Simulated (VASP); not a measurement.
# NdHf (P-6m2) in VASP: further runs, part 2 of 2

VASP 6.6.1. The steps go on from the part before.

**3. Single point, RPBE, collinear spin, ferromagnetic start**

The input, INCAR:

```
SYSTEM = NdHf
ALGO     = Normal         ! electronic algorithm
EDIFF    = 1E-6           ! SCF threshold, eV
ENCUT    = 600            ! plane-wave cutoff, eV
GGA      = RP             ! functional
GGA_COMPAT= .FALSE.      
ISIF     = 2              ! what is computed and relaxed
ISMEAR   = -1             ! smearing method
ISPIN    = 2              ! spin polarisation
LASPH    = .TRUE.         ! aspherical terms in the spheres
LCHARG   = .FALSE.        ! write CHGCAR
LMAXMIX  = 6              ! l up to which the mixer works
LORBIT   = 11             ! projections on sites
LREAL    = .FALSE.        ! projectors in reciprocal space
LWAVE    = .FALSE.        ! write WAVECAR
MAGMOM   = 0 3            ! initial moments
NBANDS   = 23             ! bands
NELM     = 200            ! most SCF steps
PREC     = Accurate       ! precision mode
SIGMA    = 0.05           ! smearing width, eV
```

The input, KPOINTS:

```
k-points
0
G
  5 5 3
  0 0 0
```

The input, POSCAR:

```
NdHf
1.0
    3.3826779300      0.0000000000      0.0000000000
   -1.6913389650      2.9294850202      0.0000000000
    0.0000000000      0.0000000000      5.5923230000
Hf Nd
1 1
Direct
    0.0000000000      0.0000000000      0.5000000000
    0.6666666667      0.3333333333      0.0000000000
```

Potentials or basis: VASP PAW PBE potentials, release 64 (Hf_pv, Nd).

Run with:

```bash
cat potpaw_PBE.64/Hf_pv/POTCAR potpaw_PBE.64/Nd/POTCAR > POTCAR
mpirun -np 1 vasp_std > vasp.out
```

OUTCAR:

```text
SYSTEM = NdHf
   EDIFF = 1E-6
   ENCUT = 600
   GGA = RP
   ISIF = 2
   ISMEAR = -1
   ISPIN = 2
   LASPH = .TRUE.
   LORBIT = 11
   LREAL = .FALSE.
   NELM = 200
   PREC = Accurate

 ion  position               nearest neighbor table
   1  0.000  0.000  0.500-   2 3.41   2 3.41   2 3.41   2 3.41   2 3.41   2 3.41
   2  0.667  0.333  0.000-   1 3.41   1 3.41   1 3.41   1 3.41   1 3.41   1 3.41

  LATTYP: Found a hexagonal cell.
 ALAT       =     3.3826779300
 C/A-ratio  =     1.6532236044

  Lattice vectors:

 A1 = (   3.3826779300,   0.0000000000,   0.0000000000)
 A2 = (  -1.6913389650,   2.9294850202,   0.0000000000)
 A3 = (   0.0000000000,   0.0000000000,   5.5923230000)

Analysis of symmetry for initial positions (statically):
=====================================================================
 Subroutine PRICEL returns:
 Original cell was already a primitive cell.

 Routine SETGRP: Setting up the symmetry group for a
 hexagonal supercell.

 Subroutine GETGRP returns: Found 12 space group operations
 (whereof 12 operations were pure point group operations)
 out of a pool of 24 trial point group operations.

The static configuration has the point symmetry D_3h.

Analysis of symmetry for dynamics (positions and initial velocities):
=====================================================================
 Subroutine PRICEL returns:
 Original cell was already a primitive cell.

 Routine SETGRP: Setting up the symmetry group for a
 hexagonal supercell.

 Subroutine GETGRP returns: Found 12 space group operations
 (whereof 12 operations were pure point group operations)
 out of a pool of 24 trial point group operations.

The dynamic configuration has the point symmetry D_3h.

Analysis of structural, dynamic, and magnetic symmetry:
=====================================================================
 Subroutine PRICEL returns:
 Original cell was already a primitive cell.

 Routine SETGRP: Setting up the symmetry group for a
 hexagonal supercell.

 Subroutine GETGRP returns: Found 12 space group operations
 (whereof 12 operations were pure point group operations)
 out of a pool of 24 trial point group operations.

The overall configuration has the point symmetry D_3h.

 Subroutine INISYM returns: Found 12 space group operations
 (whereof 12 operations are pure point group operations),
 and found     1 'primitive' translations

----------------------------------------------------------------------------------------

                                     Primitive cell

  volume of cell :      55.4171

  direct lattice vectors                    reciprocal lattice vectors
     3.382677930  0.000000000  0.000000000     0.295623769  0.170678463  0.000000000
    -1.691338965  2.929485020  0.000000000     0.000000000  0.341356926  0.000000000
     0.000000000  0.000000000  5.592323000     0.000000000  0.000000000  0.178816567

  length of vectors
     3.382677930  3.382677930  5.592323000     0.341356926  0.341356926  0.178816567

  position of ions in fractional coordinates (direct lattice)
     0.000000000  0.000000000  0.500000000
     0.666666667  0.333333333  0.000000000

[... 52 lines left out ...]
   PREC   = accura    normal or accurate (medium, high low for compatibility)
   ISTART =      0    job   : 0-new  1-cont  2-samecut
   ICHARG =      2    charge: 1-file 2-atom 10-const
   ISPIN  =      2    spin polarized calculation?
   LNONCOLLINEAR =      F non collinear calculations
   LSORBIT =      F    spin-orbit coupling
   LASPH  =      T    aspherical Exc in radial PAW
   ENCUT  =  600.0 eV  44.10 Ry    6.64 a.u.   6.76  6.76 11.17*2*pi/ulx,y,z
   NELM   =    200;   NELMIN=  2; NELMDL= -5     # of ELM steps
   EDIFF  = 0.1E-05   stopping-criterion for ELM
   LREAL  =      F    real-space projection
   EDIFFG = 0.1E-04   stopping-criterion for IOM
   NSW    =      0    number of steps for IOM
   IBRION =     -1    ionic relax: 0-MD 1-quasi-New 2-CG
   NFREE  =      0    steps in history (QN), initial steepest desc. (CG)
   ISIF   =      2    stress and relaxation
   ISYM   =      2    0-nonsym 1-usesym 2-fastsym
   POTIM  = 0.5000    time-step for ionic-motion
   TEBEG  =    0.0;   TEEND  =   0.0 temperature during run
   PSTRESS=    0.0 pullay stress
   NELECT =      24.0000    total number of electrons
   NUPDOWN=      -1.0000    fix difference up-down
   EMIN   =  10.00;   EMAX   =-10.00  energy-range for DOS
   EFERMI =   0.00;   METHOD = LEGACY
   ISMEAR =    -1;   SIGMA  =   0.05  broadening in eV -4-tet -1-fermi 0-gaus
   EFERMI_NEDOS =   21; number of points for ismear=-14 and -15
   IALGO  =     38    algorithm
   IMIX   =      4    mixing-type and parameters
     AMIX     =   0.40;   BMIX     =  1.00
     AMIX_MAG =   1.60;   BMIX_MAG =  1.00
  volume/ion in A,a.u.               =      27.71       186.99
  Fermi-wavevector in a.u.,A,eV,Ry     =   1.238598  2.340612 20.873052  1.534126
  Thomas-Fermi vector in A             =   2.373117
   LORBIT       =     11    0 simple, 1 ext, 2 COOP (PROOUT), +10 PAW based schemes
   GGA     = RP    functional components
   LHFCALC =     F    Hartree Fock is set to
   AEXX    =    0.0000 exact exchange contribution
   IVDW    =     0    specifies the selected vdW correction
   LEPSILON=     F    determine dielectric tensor
   LRPA    =     F    only Hartree local field effects (RPA)
 spin polarized calculation
  energy-cutoff  :      600.00
  volume of cell :       55.42
 maximum number of plane-waves:      1870
 NGX is ok and might be reduce to    28

 number of electron      24.0000002 magnetization       3.7613497

 Free energy of the ion-electron system (eV)
  ---------------------------------------------------
  ext. energy  EPLUGINS =         0.00000000
  ---------------------------------------------------
  free energy    TOTEN  =       -15.21745283 eV

  energy without entropy =      -15.17304757  energy(sigma->0) =      -15.19525020

 E-fermi :   4.7998     XC(G=0): -10.5207

 val. band max:        4.7813096739   @ k =   0.2000   0.0000   0.0000
 cond. band min:       4.8393495783   @ k =   0.4000   0.2000   0.0000
 fundamental gap:      0.0580399043
 Fermi energy:         4.7998154304

 spin component 1

 k-point     1 :       0.0000    0.0000    0.0000
  band No.  band energies     occupation
      1     -32.3114      1.00000
      2     -26.1125      1.00000
      3     -25.8352      1.00000
      4     -25.8352      1.00000
      5     -13.5141      1.00000
      6     -12.7362      1.00000
[... 249 lines left out ...]
     22       8.5688      0.00000
     23       9.8431      0.00000
 Fermi energy:         4.7998154304

 spin component 2

 k-point     1 :       0.0000    0.0000    0.0000
  band No.  band energies     occupation
      1     -30.7170      1.00000
      2     -26.1246      1.00000
      3     -25.8659      1.00000
      4     -25.8659      1.00000
      5     -12.3535      1.00000
      6     -11.4715      1.00000
[... 249 lines left out ...]
     22       9.1876      0.00000
     23      10.0150      0.00000

------------------------ aborting loop because EDIFF is reached ----------------------------------------

  FORCE on cell =-STRESS in cart. coord.  units (eV):
  Direction    XX          YY          ZZ          XY          YZ          ZX
  --------------------------------------------------------------------------------------
  -------------------------------------------------------------------------------------
  Total       -0.3289483     -0.3289483     -0.3460359      0.0000000      0.0000000     -0.0000000
  in kB       -9.5102950     -9.5102950    -10.0043197      0.0000000      0.0000000     -0.0000000
  external PRESSURE =      -9.6749699 kB  Pullay stress =       0.0000000 kB

 VOLUME and BASIS-vectors are now :
 -----------------------------------------------------------------------------
  energy-cutoff  :      600.00
  volume of cell :       55.42
      direct lattice vectors                 reciprocal lattice vectors
     3.382677930  0.000000000  0.000000000     0.295623769  0.170678463  0.000000000
    -1.691338965  2.929485020  0.000000000     0.000000000  0.341356926  0.000000000
     0.000000000  0.000000000  5.592323000     0.000000000  0.000000000  0.178816567

 POSITION                                       TOTAL-FORCE (eV/Angst)
 -----------------------------------------------------------------------------------
      0.00000      0.00000      2.79616        -0.000000      0.000000      0.000000
      1.69134      0.97650      0.00000         0.000000     -0.000000      0.000000
 -----------------------------------------------------------------------------------
    total drift:                               -0.000000      0.000000      0.000000

  FREE ENERGIE OF THE ION-ELECTRON SYSTEM (eV)
  ---------------------------------------------------
  free  energy   TOTEN  =       -15.2174528331 eV

  energy  without entropy=      -15.1730475729  energy(sigma->0) =      -15.19525020

 total charge

# of ion       s       p       d       f       tot
--------------------------------------------------
    1        0.389   6.252   1.415   0.000   8.056
    2        2.030   5.354   0.648   3.233  11.264
--------------------------------------------------
tot          2.418  11.606   2.063   3.233  19.320

 magnetization (x)

# of ion       s       p       d       f       tot
--------------------------------------------------
    1       -0.004   0.013  -0.039   0.000  -0.030
    2       -0.004  -0.101   0.183   3.139   3.217
--------------------------------------------------
tot         -0.008  -0.088   0.144   3.139   3.187
```

Run time: 1.7 min. Hardware: 1 thread of Intel Xeon 8259CL, shared host; peak memory 0.24 GiB.

What came out:

```
Free energy                                           : -15.2175 eV
Pressure                                              : -1.0 GPa
Net moment                                            : 3.76 μB per cell
Site moments                                          : Hf -0.03; Nd +3.22 μB
Valence electrons inside the program's atomic spheres : Hf 8.06; Nd 11.26
```

Caveat: the k points lie up to 0.43 Å⁻¹ apart; the magnetic or orbital state may not be the lowest; the PAW data sets were made with another functional, which shifts forces and pressure a little; spin-orbit coupling is left out, which moves the levels of the heavy elements; semilocal functionals describe open f shells poorly, which spoils levels, moments and volumes.

**4. Single point, revPBE, collinear spin, ferromagnetic start**

The input, INCAR:

```
SYSTEM = NdHf
PREC = Accurate ; ENCUT = 600
EDIFF = 1E-6 ; ISMEAR = -1
SIGMA = 0.05 ; LREAL = .FALSE.
LASPH = .TRUE. ; NELM = 200
ALGO = Normal ; ISIF = 2
LWAVE = .FALSE. ; LCHARG = .TRUE.
ISPIN = 2 ; MAGMOM = 0 3
LORBIT = 11 ; LMAXMIX = 6
GGA = RE ; LELF = .TRUE.
LVHAR = .TRUE. ; NBANDS = 23
GGA_COMPAT = .FALSE.
```

The input, KPOINTS:

```
Automatic mesh
0
G
  5 5 3
  0 0 0
```

POSCAR is that of step 3.

Run with:

```bash
cat potpaw_PBE.64/Hf_pv/POTCAR potpaw_PBE.64/Nd/POTCAR > POTCAR
mpirun -np 1 vasp_std > vasp.out
```

It took 88 s on 1 thread of Intel Xeon 8259CL, shared host; peak memory 0.24 GiB.

It converged, with:

* Free energy: -15.3559 eV
* Pressure: -1.6 GPa
* Net moment: 3.74 μB per cell
* Site moments: Hf -0.03; Nd +3.21 μB
* Valence electrons inside the program's atomic spheres: Hf 8.06; Nd 11.26

Stress tensor (GPa, compression positive):
```
-1.54  0.00  0.00
 0.00 -1.54  0.00
 0.00  0.00 -1.69
```

Levels at points of the mesh, in eV from the Fermi level:
Spin up:
```csv
k point,band 10,band 11,band 12,band 13,band 14,band 15,band 16,band 17,band 18,band 19
"(0.00, 0.00, 0.00)",-0.22,-0.22,-0.03,-0.03,0.28,0.28,0.52,1.45,1.59,1.59
```
Spin down:
| k point | band 7 | band 8 | band 9 | band 10 | band 11 | band 12 | band 13 | band 14 |
| --- | --- | --- | --- | --- | --- | --- | --- | --- |
| (0.00, 0.00, 0.00) | -16.26 | -5.38 | -1.63 | 1.49 | 1.49 | 1.51 | 1.62 | 1.88 |

Caveat: the k points lie up to 0.43 Å⁻¹ apart; the magnetic or orbital state may not be the lowest; the PAW data sets were made with another functional, which shifts forces and pressure a little; spin-orbit coupling is left out, which moves the levels of the heavy elements; semilocal functionals describe open f shells poorly, which spoils levels, moments and volumes.

**5. The runs side by side**

```csv
level,gap on the mesh (eV),pressure (GPa),moment (μB)
PBEsol,none,-7.0,3.73
RPBE,none,-1.0,3.76
revPBE,none,-1.6,3.74
```

Alike in all rows: task single point; potentials or basis VASP PAW PBE potentials, release 64 (Hf_pv, Nd); spin collinear, ferromagnetic start; cell as given; k mesh 5 × 5 × 3; cutoff (eV) 600; smearing fermi-dirac 0.05 eV.

Caveats: all runs use coarse meshes; the magnetic or orbital state may not be the lowest; the PAW data sets were made with another functional, which shifts forces and pressure a little; spin-orbit coupling is left out, which moves the levels of the heavy elements; semilocal functionals describe open f shells poorly, which spoils levels, moments and volumes.

Absolute energies hang on the potentials; compare differences alone.

The gap in the log of VASP goes by the Fermi energy; the results here count the filled bands.